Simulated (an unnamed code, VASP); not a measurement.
# TiSe in VASP and in the unnamed code

```
Ti Se
1.0
     0.00000    3.10300    3.10300
     3.10300    0.00000    3.10300
     3.10300    3.10300    0.00000
Ti Se
1 1
Direct
  0.00000 0.00000 0.00000
  0.25000 0.25000 0.25000
```

Alike in both runs: task single point; functional r2SCAN; k mesh 5 × 5 × 5; occupations gaussian, width 0.05 eV; collinear spin.

```csv
,VASP,unnamed code
version,VASP 6.6.1,unnamed code
potentials or method,"VASP PAW PBE potentials, release 64 (Ti_sv, Se)","scalar-relativistic, plane waves, PAW"
plane-wave cutoff (eV),550,500
valence electrons in the cell,18,28
```

VASP gave:

| Item | Value |
| --- | --- |
| gap on the k mesh at the Fermi level (eV) | 0.15 |
| least direct gap on the mesh (eV) | 0.17 |
| pressure (GPa) | -4.4 |
| net moment per atom (μB) | 1.00 |
| size of the moment on the site where the two differ most (μB) | 1.67 |

Task: What did the unnamed code give for the same quantities?

Result: gap on the k mesh at the Fermi level (eV): 0.18; least direct gap on the mesh (eV): 0.20; pressure (GPa): -4.5; net moment per atom (μB): 1.00; size of the moment on the site where the two differ most (μB): 1.63.

VASP's potentials were made for PBE, not for r2SCAN. Site moments also hang on the region over which each program counts them. VASP's potentials hold 18 valence electrons a cell and the unnamed code's 28, so a difference there can come from the potentials and not from the codes. The unnamed code's warnings: stability check not made.

Time and hardware:

|  | VASP | unnamed code |
| --- | --- | --- |
| wall time | not given | 30 s |
| run on | 1 core | 2 threads |
| processor | Intel Xeon 8259CL | Arm Neoverse N1 |
| launch command | `mpirun -np 1 vasp_std > vasp.out` | `dft run input.yaml --threads 2 --pin off --max-ram 3072MiB --backend cpu --events-out ev --progress --plain --runs-dir out` |

Each time is that of a single run on a shared host, so it is rough. A time includes anything else that the run computed. The unnamed code was a development build.
